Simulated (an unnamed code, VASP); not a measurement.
# Two plane-wave programs on W

```
CELL_PARAMETERS angstrom
3.18639 0.00000 0.00000
0.00000 3.18639 0.00000
0.00000 0.00000 25.71215
ATOMIC_POSITIONS crystal
W 0.50000 0.50000 0.58117
W 0.00000 0.00000 0.63216
W 0.50000 0.50000 0.69922
W 0.00000 0.00000 0.74835
```

Alike in both runs: task single point; functional LDA; k mesh 10 × 10 × 1; occupations methfessel-paxton of order 1, width 0.1 eV; no spin polarisation.

|  | VASP | unnamed code |
| --- | --- | --- |
| version | VASP 6.6.1 | unnamed code |
| potentials or method | VASP PAW LDA potentials, release 64 (W_sv), cutoff 400 eV | scalar-relativistic, plane waves, PAW |
| valence electrons in the cell | 56 | 56 |

|  | VASP | unnamed code | unnamed code less VASP |
| --- | --- | --- | --- |
| gap on the k mesh at the Fermi level (eV) | none | none | - |
| rms of the force components (eV/Å) | 0.213 | 0.246 | +0.0324 |

LDA's correlation is that of Perdew and Zunger in VASP and of Perdew and Wang (1992) in the unnamed code. Atom by atom the forces differ by 0.066 eV/Å (rms over components). A gap of «none» marks a metal or a gap that the smearing closes. The unnamed code's warnings: xc potential rough in thin density.

Neither program's run includes spin-orbit coupling.

Run times:

- unnamed code: 12 s of wall time on 2 threads of an Intel Xeon Platinum 8259CL (Skylake/Cascade Lake), started by `dft run input.yaml --threads 2 --pin off --max-ram 5120MiB --backend cpu --events-out ev --progress --plain --runs-dir out`.

Each time is that of a single run on a host shared with other jobs, which can slow it. A time includes anything else that the run computed. The unnamed code was a development build.
